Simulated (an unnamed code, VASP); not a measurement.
# H2PbO3 in VASP and in the unnamed code

The input INCAR:

```
SYSTEM = H2PbO3
ALGO = Normal ; EDIFF = 1E-6
ENCUT = 520 ; GGA = PE
ISIF = 2 ; ISMEAR = 0
LASPH = .TRUE. ; LCHARG = .TRUE.
LELF = .TRUE. ; LREAL = .FALSE.
LVHAR = .TRUE. ; LWAVE = .FALSE.
NBANDS = 26 ; NELM = 60
PREC = Accurate ; SIGMA = 0.1
```

The input KPOINTS:

```
k-points
0
G
  6 6 6
  0 0 0
```

The input POSCAR:

```
H2PbO3
1.0
    4.8283093400      0.0000000000      0.0000000000
   -2.4141546700      4.1814385500      0.0000000000
    0.0000000000      0.0000000000      3.3912574700
H Pb O
2 1 3
Direct
    0.6666666700      0.3333333300      0.9631379800
    0.3333333300      0.6666666700      0.9631379800
    0.0000000000      0.0000000000      0.8888130200
    0.5000000000      0.5000000000      0.4595159900
    0.5000000000      0.0000000000      0.4595159900
    0.0000000000      0.5000000000      0.4595159900
```

Input for the unnamed code:

```yaml
crystal:
  lattice:
    - [4.82830934, 0.0, 0.0]
    - [-2.41415467, 4.18143855, 0.0]
    - [0.0, 0.0, 3.39125747]
  atoms:
    - { symbol: H, position: [0.66666667, 0.33333333, 0.96313798] }
    - { symbol: H, position: [0.33333333, 0.66666667, 0.96313798] }
    - { symbol: Pb, position: [0.0, 0.0, 0.88881302] }
    - { symbol: O, position: [0.5, 0.5, 0.45951599] }
    - { symbol: O, position: [0.5, 0.0, 0.45951599] }
    - { symbol: O, position: [0.0, 0.5, 0.45951599] }
basis:
  ecutwfc: 420
kpoints:
  mp_grid: { grid: [6, 6, 6] }
hamiltonian:
  xc: pbe
scf:
  occupations: { method: gaussian, width: 0.1 }
  lower_state_search: "off"
output:
  forces: true
  stress: true
  eigenvalues: true
```

Change from the starting cell: species swapped into the ErCo3Ge2 type (P6mm, No. 183).

Alike in both runs: task single point; functional PBE; k mesh 6 × 6 × 6; occupations gaussian, width 0.1 eV; no spin polarisation.

|  | VASP | unnamed code |
| --- | --- | --- |
| version | VASP 6.6.1 | unnamed code |
| potentials or method | VASP PAW PBE potentials, release 64 (H, Pb_d, O) | scalar-relativistic, plane waves, PAW |
| plane-wave cutoff (eV) | 520 | 420 |
| valence electrons in the cell | 34 | 34 |

|  | VASP | unnamed code | unnamed code less VASP |
| --- | --- | --- | --- |
| gap on the k mesh at the Fermi level (eV) | none | none | - |
| pressure (GPa) | -13.8 | -13.7 | +0.15 |
| traceless stress, the component that is largest in VASP (GPa) | -9.83 | -9.85 | -0.018 |
| rms of the force components (eV/Å) | 0.105 | 0.107 | +0.0013 |

Atom by atom the forces differ by 0.002 eV/Å (rms over components). A gap of «none» marks a metal or a gap that the smearing closes. With one functional, cell and mesh, what is left measures potentials, basis and numerics.

Neither program's run includes spin-orbit coupling.

Cost of the runs:

|  | VASP | unnamed code |
| --- | --- | --- |
| wall time | not given | 4.3 s |
| run on | 1 core | 1 thread |
| processor | Intel Xeon 6975P-C (Granite Rapids) | Arm Neoverse V1 |
| launch command | `mpirun -np 1 vasp_std > vasp.out` | `dft run input.yaml --threads 1 --pin off --max-ram 2048MiB --backend cpu --events-out ev --progress --plain --runs-dir out` |

Each run was timed once on a host shared with other jobs, which can slow it. A time includes anything else that the run computed. The unnamed code was a development build.
